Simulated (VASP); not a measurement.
# Ni (Fm-3m) in VASP: single point with PBEsol+D3(BJ)

Aim: the single point of Ni with PBEsol+D3(BJ).

Everything below comes from runs of VASP 6.6.1. Logs are shortened: lines on timing, memory, paths and dates and some standing lists are left out, and cuts for length are marked.

### 1 The cell of the first run

Symmetry: Fm-3m, No. 225, cubic system. Conventional cell: a = 3.470 Å, b = 3.470 Å, c = 3.470 Å, α = 90.00°, β = 90.00°, γ = 90.00°. Within 3.2 Å of Ni (site symmetry m-3m) lie 12 Ni at 2.45 Å.

### 2 Single point, PBEsol+D3(BJ), collinear spin, ferromagnetic start

The input, INCAR:

```
SYSTEM = Ni
PREC = Accurate
ENCUT = 600
EDIFF = 1E-6
ISMEAR = 0
SIGMA = 0.1
LREAL = .False.
LASPH = .True.
NELM = 200
ALGO = Normal
ISIF = 2
LWAVE = .False.
LCHARG = .True.
ISPIN = 2
MAGMOM = 0.7
LORBIT = 11
LMAXMIX = 4
GGA = PS
IVDW = 12
LELF = .True.
LVHAR = .True.
NBANDS = 15
GGA_COMPAT = .False.
```

The input, KPOINTS:

```
regular mesh
0
Gamma
  8 8 8
  0 0 0
```

The input, POSCAR:

```
Ni
1.0
    0.0000000000      1.7350000000      1.7350000000
    1.7350000000      0.0000000000      1.7350000000
    1.7350000000      1.7350000000      0.0000000000
Ni
1
Direct
    0.0000000000      0.0000000000      0.0000000000
```

Potentials or basis: VASP PAW PBE potentials, release 64 (Ni).

Run with:

```
> cat potpaw_PBE.64/Ni/POTCAR > POTCAR
> mpirun -np 1 vasp_std > vasp.out
```

OUTCAR:

```text
SYSTEM = Ni
   PREC = Accurate
   ENCUT = 600
   EDIFF = 1E-6
   ISMEAR = 0
   LREAL = .False.
   LASPH = .True.
   NELM = 200
   ISIF = 2
   ISPIN = 2
   LORBIT = 11
   GGA = PS
   IVDW = 12
 IVDW          = 12

 ion  position               nearest neighbor table
   1  0.000  0.000  0.000-

  LATTYP: Found a face centered cubic cell.
 ALAT       =     3.4700000000

  Lattice vectors:

 A1 = (   0.0000000000,   1.7350000000,   1.7350000000)
 A2 = (   1.7350000000,   0.0000000000,   1.7350000000)
 A3 = (   1.7350000000,   1.7350000000,   0.0000000000)

Analysis of symmetry for initial positions (statically):
=====================================================================
 Subroutine PRICEL returns:
 Original cell was already a primitive cell.

 Routine SETGRP: Setting up the symmetry group for a
 face centered cubic supercell.

 Subroutine GETGRP returns: Found 48 space group operations
 (whereof 48 operations were pure point group operations)
 out of a pool of 48 trial point group operations.

The static configuration has the point symmetry O_h .

Analysis of symmetry for dynamics (positions and initial velocities):
=====================================================================
 Subroutine PRICEL returns:
 Original cell was already a primitive cell.

 Routine SETGRP: Setting up the symmetry group for a
 face centered cubic supercell.

 Subroutine GETGRP returns: Found 48 space group operations
 (whereof 48 operations were pure point group operations)
 out of a pool of 48 trial point group operations.

The dynamic configuration has the point symmetry O_h .

Analysis of structural, dynamic, and magnetic symmetry:
=====================================================================
 Subroutine PRICEL returns:
 Original cell was already a primitive cell.

 Routine SETGRP: Setting up the symmetry group for a
 face centered cubic supercell.

 Subroutine GETGRP returns: Found 48 space group operations
 (whereof 48 operations were pure point group operations)
 out of a pool of 48 trial point group operations.

The overall configuration has the point symmetry O_h .

 Subroutine INISYM returns: Found 48 space group operations
 (whereof 48 operations are pure point group operations),
 and found     1 'primitive' translations

----------------------------------------------------------------------------------------

                                     Primitive cell

  volume of cell :      10.4455

  direct lattice vectors                    reciprocal lattice vectors
     0.000000000  1.735000000  1.735000000    -0.288184438  0.288184438  0.288184438
     1.735000000  0.000000000  1.735000000     0.288184438 -0.288184438  0.288184438
     1.735000000  1.735000000  0.000000000     0.288184438  0.288184438 -0.288184438

  length of vectors
     2.453660531  2.453660531  2.453660531     0.499150089  0.499150089  0.499150089

  position of ions in fractional coordinates (direct lattice)
     0.000000000  0.000000000  0.000000000

  ion indices of the primitive-cell ions
   primitive index   ion index
                 1           1

----------------------------------------------------------------------------------------

 KPOINTS: regular mesh

Automatic generation of k-mesh.
 Grid dimensions read from file:
 generate k-points for:    8    8    8

 Generating k-lattice:

  Cartesian coordinates                     Fractional coordinates (reciprocal lattice)
    -0.036023055  0.036023055  0.036023055     0.125000000  0.000000000  0.000000000
     0.036023055 -0.036023055  0.036023055     0.000000000  0.125000000  0.000000000
     0.036023055  0.036023055 -0.036023055     0.000000000  0.000000000  0.125000000

  Length of vectors
     0.062393761  0.062393761  0.062393761

  Shift w.r.t. Gamma in fractional coordinates (k-lattice)
     0.000000000  0.000000000  0.000000000

 Subroutine IBZKPT returns following result:
 ===========================================

 Found     29 irreducible k-points:

 Following reciprocal coordinates:
            Coordinates               Weight
  0.000000  0.000000  0.000000      1.000000
  0.125000  0.000000  0.000000      8.000000
  0.250000  0.000000  0.000000      8.000000
  0.375000  0.000000  0.000000      8.000000
  0.500000  0.000000  0.000000      4.000000
  0.125000  0.125000  0.000000      6.000000
[... 16 lines left out ...]
  0.500000  0.250000  0.125000     48.000000
 -0.375000  0.250000  0.125000     24.000000
 [... further k-points ...]
   k-points           NKPTS =     29   k-points in BZ     NKDIM =     29   number of bands    NBANDS=     15
   number of dos      NEDOS =    301   number of ions     NIONS =      1
   total plane-waves  NPLWV =   8000
   dimension x,y,z NGX =    20 NGY =   20 NGZ =   20
   dimension x,y,z NGXF=    40 NGYF=   40 NGZF=   40
   ions per type =               1
   NGX,Y,Z   is equivalent  to a cutoff of  13.55, 13.55, 13.55 a.u.
   NGXF,Y,Z  is equivalent  to a cutoff of  27.10, 27.10, 27.10 a.u.
 SYSTEM =  Ni
   PREC   = accura    normal or accurate (medium, high low for compatibility)
   ISTART =      0    job   : 0-new  1-cont  2-samecut
   ICHARG =      2    charge: 1-file 2-atom 10-const
   ISPIN  =      2    spin polarized calculation?
   LNONCOLLINEAR =      F non collinear calculations
   LSORBIT =      F    spin-orbit coupling
   LASPH  =      T    aspherical Exc in radial PAW
   ENCUT  =  600.0 eV  44.10 Ry    6.64 a.u.   4.90  4.90  4.90*2*pi/ulx,y,z
   NELM   =    200;   NELMIN=  2; NELMDL= -5     # of ELM steps
   EDIFF  = 0.1E-05   stopping-criterion for ELM
   LREAL  =      F    real-space projection
   EDIFFG = 0.1E-04   stopping-criterion for IOM
   NSW    =      0    number of steps for IOM
   IBRION =     -1    ionic relax: 0-MD 1-quasi-New 2-CG
   NFREE  =      0    steps in history (QN), initial steepest desc. (CG)
   ISIF   =      2    stress and relaxation
   ISYM   =      2    0-nonsym 1-usesym 2-fastsym
   POTIM  = 0.5000    time-step for ionic-motion
   TEBEG  =    0.0;   TEEND  =   0.0 temperature during run
   PSTRESS=    0.0 pullay stress
   NELECT =      10.0000    total number of electrons
   NUPDOWN=      -1.0000    fix difference up-down
   EMIN   =  10.00;   EMAX   =-10.00  energy-range for DOS
   EFERMI =   0.00;   METHOD = LEGACY
   ISMEAR =     0;   SIGMA  =   0.10  broadening in eV -4-tet -1-fermi 0-gaus
   EFERMI_NEDOS =   21; number of points for ismear=-14 and -15
   IALGO  =     38    algorithm
   IMIX   =      4    mixing-type and parameters
     AMIX     =   0.40;   BMIX     =  1.00
     AMIX_MAG =   1.60;   BMIX_MAG =  1.00
  volume/ion in A,a.u.               =      10.45        70.49
  Fermi-wavevector in a.u.,A,eV,Ry     =   1.613487  3.049047 35.420576  2.603339
  Thomas-Fermi vector in A             =   2.708548
   LORBIT       =     11    0 simple, 1 ext, 2 COOP (PROOUT), +10 PAW based schemes
   GGA     = PS    functional components
   LHFCALC =     F    Hartree Fock is set to
   AEXX    =    0.0000 exact exchange contribution
   IVDW    =    12    specifies the selected vdW correction
   LEPSILON=     F    determine dielectric tensor
   LRPA    =     F    only Hartree local field effects (RPA)
 spin polarized calculation
 Gauss-broadening in eV      SIGMA  =   0.10
  energy-cutoff  :      600.00
  volume of cell :       10.45
 maximum number of plane-waves:       360
   NGX =  9   NGY =  9   NGZ =  9

 number of electron      10.0000000 magnetization       0.7000000

 number of electron       9.9999997 magnetization       0.6975800

 Free energy of the ion-electron system (eV)
  ---------------------------------------------------
  ext. energy  EPLUGINS =         0.00000000
  ---------------------------------------------------
  free energy    TOTEN  =        -6.13813092 eV

  energy without entropy =       -6.12898810  energy(sigma->0) =       -6.13355951

 E-fermi :   9.7619     XC(G=0): -13.6817

 val. band max:        9.7581149037   @ k =  -0.2500   0.3750   0.1250
 cond. band min:       9.7697115248   @ k =   0.3750   0.3750   0.0000
 fundamental gap:      0.0115966212
 Fermi energy:         9.7618778512

 spin component 1

 k-point     1 :       0.0000    0.0000    0.0000
  band No.  band energies     occupation
      1       0.4179      1.00000
      2       7.1857      1.00000
      3       7.1857      1.00000
      4       7.1857      1.00000
      5       8.4168      1.00000
      6       8.4168      1.00000
      7      33.8138      0.00000
      8      37.9666      0.00000
      9      37.9666      0.00000
     10      37.9666      0.00000
     11      41.0131      0.00000
     12      41.0131      0.00000
     13      41.0131      0.00000
     14      43.9650      0.00000
[... 401 lines left out ...]
      2       6.4412      1.00000
      3       7.0881      1.00000
      4       7.8522      1.00000
      5       9.0354      1.00000
      6      13.1748      0.00000
      7      16.0767      0.00000
      8      26.1002      0.00000
      9      27.1208      0.00000
     10      36.0486      0.00000
     11      40.3257      0.00000
     12      47.7825      0.00000
     13      50.4236      0.00000
     14      51.1068      0.00000
     15      52.3698      0.00000

 [... further k-points ...]

 spin component 2

 k-point     1 :       0.0000    0.0000    0.0000
  band No.  band energies     occupation
      1       0.4273      1.00000
      2       7.9722      1.00000
      3       7.9722      1.00000
      4       7.9722      1.00000
      5       9.1035      1.00000
      6       9.1035      1.00000
      7      33.7185      0.00000
      8      37.9854      0.00000
      9      37.9854      0.00000
     10      37.9854      0.00000
     11      41.1657      0.00000
     12      41.1657      0.00000
     13      41.1657      0.00000
     14      43.8816      0.00000
[... 401 lines left out ...]
      2       6.9200      1.00000
      3       7.7183      1.00000
      4       8.5407      1.00000
      5       9.8730      0.05801
      6      13.4972      0.00000
      7      16.4627      0.00000
      8      26.2259      0.00000
      9      27.2676      0.00000
     10      36.0898      0.00000
     11      40.4143      0.00000
     12      47.7930      0.00000
     13      50.5240      0.00000
     14      51.3145      0.00000
     15      52.7989      0.00000

 [... further k-points ...]

------------------------ aborting loop because EDIFF is reached ----------------------------------------

 Edisp (eV)   -0.43472

 E8    (eV) :    -0.2850

  FORCE on cell =-STRESS in cart. coord.  units (eV):
  Direction    XX          YY          ZZ          XY          YZ          ZX
  --------------------------------------------------------------------------------------
  -------------------------------------------------------------------------------------
  Total      -0.51379    -0.51379    -0.51379     0.00000     0.00000     0.00000
  in kB     -78.80792   -78.80792   -78.80792     0.00000     0.00000     0.00000
  external pressure =      -78.81 kB  Pullay stress =        0.00 kB

 VOLUME and BASIS-vectors are now :
 -----------------------------------------------------------------------------
  energy-cutoff  :      600.00
  volume of cell :       10.45
      direct lattice vectors                 reciprocal lattice vectors
     0.000000000  1.735000000  1.735000000    -0.288184438  0.288184438  0.288184438
     1.735000000  0.000000000  1.735000000     0.288184438 -0.288184438  0.288184438
     1.735000000  1.735000000  0.000000000     0.288184438  0.288184438 -0.288184438

 POSITION                                       TOTAL-FORCE (eV/Angst)
 -----------------------------------------------------------------------------------
      0.00000      0.00000      0.00000        -0.000000     -0.000000     -0.000000
 -----------------------------------------------------------------------------------
    total drift:                                0.000000      0.000000      0.000000

  FREE ENERGIE OF THE ION-ELECTRON SYSTEM (eV)
  ---------------------------------------------------
  free  energy   TOTEN  =        -6.5728490429 eV

  energy  without entropy=       -6.5637062152  energy(sigma->0) =       -6.56827763

 total charge

# of ion       s       p       d       tot
------------------------------------------
    1        0.520   0.546   8.321   9.387

 magnetization (x)

# of ion       s       p       d       tot
------------------------------------------
    1       -0.003  -0.021   0.728   0.703
```

It took 14 s on 1 thread of Intel Xeon 8481C, shared host; peak memory 0.15 GiB.

What came out:

| Property | Result |
| --- | --- |
| Free energy | -6.5728 eV |
| Pressure | -7.9 GPa |
| Net moment | 0.70 μB per cell |
| Site moments | Ni +0.70 μB |
| Valence electrons inside the program's atomic spheres | Ni 9.39 |
| Dispersion energy per atom | -0.435 eV |

Caveat: the k points lie up to 0.39 Å⁻¹ apart; the PAW data sets were made with another functional, which shifts forces and pressure a little.
